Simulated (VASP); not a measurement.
Set up this calculation in VASP 6.6.1, as the native input.

| Item | Value |
| --- | --- |
| Task | relaxation of the atoms |
| Functional | PBE |
| Dispersion | D3(BJ) |
| Potentials or basis | VASP PAW PBE potentials, release 64 (Br) |
| Cutoff | 520 eV |
| k mesh | 1 × 1 × 1 |
| Occupations | gaussian, width 0.01 eV |
| Spin | no spin polarisation |
| Dipole correction | no |
| Further INCAR settings | ALGO = Normal; EDIFF = 1e-06; IBRION = 2; EDIFFG = -0.01; NSW = 80 |

The structure of Br2 lies in POSCAR:

```
Br
1.0
    9.0000000000      0.0000000000      0.0000000000
    0.0000000000     10.5000000000      0.0000000000
    0.0000000000      0.0000000000     11.4000000000
Br
2
Direct
    0.5000000000      0.5596308608      0.5896082129
    0.5000000000      0.4403691392      0.4103917871
```

These files were run (other wordings do the same):

INCAR

```
SYSTEM = Br
ALGO = Normal
EDIFF = 1E-6
EDIFFG = -0.01
ENCUT = 520
GGA = PE
IBRION = 2
ISIF = 2
ISMEAR = 0
IVDW = 12
LASPH = .TRUE.
LCHARG = .FALSE.
LREAL = .FALSE.
LWAVE = .FALSE.
NELM = 80
NSW = 80
PREC = Accurate
SIGMA = 0.01
```

KPOINTS

```
k-points
0
G
  1 1 1
  0 0 0
```

Potentials or basis: VASP PAW PBE potentials, release 64 (Br).

Launch:

```sh
$ cat potpaw_PBE.64/Br/POTCAR > POTCAR
$ mpirun -np 1 vasp_gam > vasp.out
```

It gave:

```
Energy gained by relaxing       : 25.8 meV/atom
Ionic steps                     : 3
Gap between the frontier levels : 2.21 eV
Dispersion energy per atom      : -0.018 eV
```

Wall time 85 s on 1 thread of Intel(R) Xeon(R) 6975P-C (Granite Rapids) (shared host), peak memory 0.97 GiB.
